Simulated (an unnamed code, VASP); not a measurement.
Zr11Os4 in VASP and in the unnamed code

```xyz
30
Lattice="0.0000 6.7463 6.7463 6.7463 0.0000 6.7463 6.7463 6.7463 0.0000" Properties=species:S:1:pos:R:3 pbc="T T T"
Zr    6.7463    6.7463   10.7894
Zr    6.7463    2.7031    6.7463
Zr    2.7031    6.7463    6.7463
Zr    6.7463    6.7463    2.7031
Zr    6.7463   10.7894    6.7463
Zr   10.7894    6.7463    6.7463
Zr    5.1719    5.1719    8.3206
Zr    5.1719    8.3206    5.1719
Zr    8.3206    5.1719    5.1719
Zr    8.3206    8.3206    8.3206
Zr    8.3206    8.3206    5.1719
Zr    8.3206    5.1719    8.3206
Zr    5.1719    8.3206    8.3206
Zr    5.1719    5.1719    5.1719
Zr    8.9481    8.9481   11.2907
Zr    8.9481   11.2907    8.9481
Zr   11.2907    8.9481    8.9481
Zr   11.2907   11.2907   11.2907
Zr    4.5444    4.5444    2.2018
Zr    4.5444    2.2018    4.5444
Zr    2.2018    4.5444    4.5444
Zr    2.2018    2.2018    2.2018
Os    0.0000    0.0000    0.0000
Os    6.7463    6.7463    6.7463
Os    3.3731    3.3731    0.0000
Os    3.3731    6.7463    3.3731
Os    6.7463    3.3731    3.3731
Os    3.3731    3.3731    6.7463
Os    3.3731    0.0000    3.3731
Os    0.0000    3.3731    3.3731
```

Alike in both runs: functional PBE; k mesh 6 × 6 × 6; occupations gaussian, width 0.1 eV; no spin polarisation.

The unnamed code relaxed the structure, and its values are those at the end. VASP's run is a single point on that final structure, the one shown.

```csv
,VASP,unnamed code
version,VASP 6.6.1,unnamed code
potentials or method,"VASP PAW PBE potentials, release 64 (Zr_sv, Os)","scalar-relativistic, plane waves, PAW"
plane-wave cutoff (eV),520,420
valence electrons in the cell,328,392
```

```csv
,VASP,unnamed code,unnamed code less VASP
gap on the k mesh at the Fermi level (eV),none,none,-
pressure (GPa),0.0,0.0,+0.03
rms of the force components (eV/Å),0.005,0.001,-0.0034
```

A gap of «none» marks a metal or a gap that the smearing closes. VASP's potentials hold 328 valence electrons a cell and the unnamed code's 392, so a difference there can come from the potentials and not from the codes.

Neither program's run includes spin-orbit coupling.

How long it took:

|  | VASP | unnamed code |
| --- | --- | --- |
| wall time | not given | 160 s |
| run on | 1 MPI rank | 4 threads |
| processor | AMD EPYC 7R13 (Zen 3) | Intel Xeon Platinum 8375C (Ice Lake) |
| GPUs | 1 NVIDIA H100 GPU | none |
| launch command | `mpirun -np 1 vasp_std > vasp.out` | `dft run input.yaml --threads 4 --pin off --max-ram 10240MiB --backend cpu --events-out ev --progress --plain --runs-dir out` |

Each time is that of a single run on a shared host, so it is rough. The unnamed code's time covers its whole relaxation, of 4 steps. The unnamed code was a development build. These times show the scale of the cost.
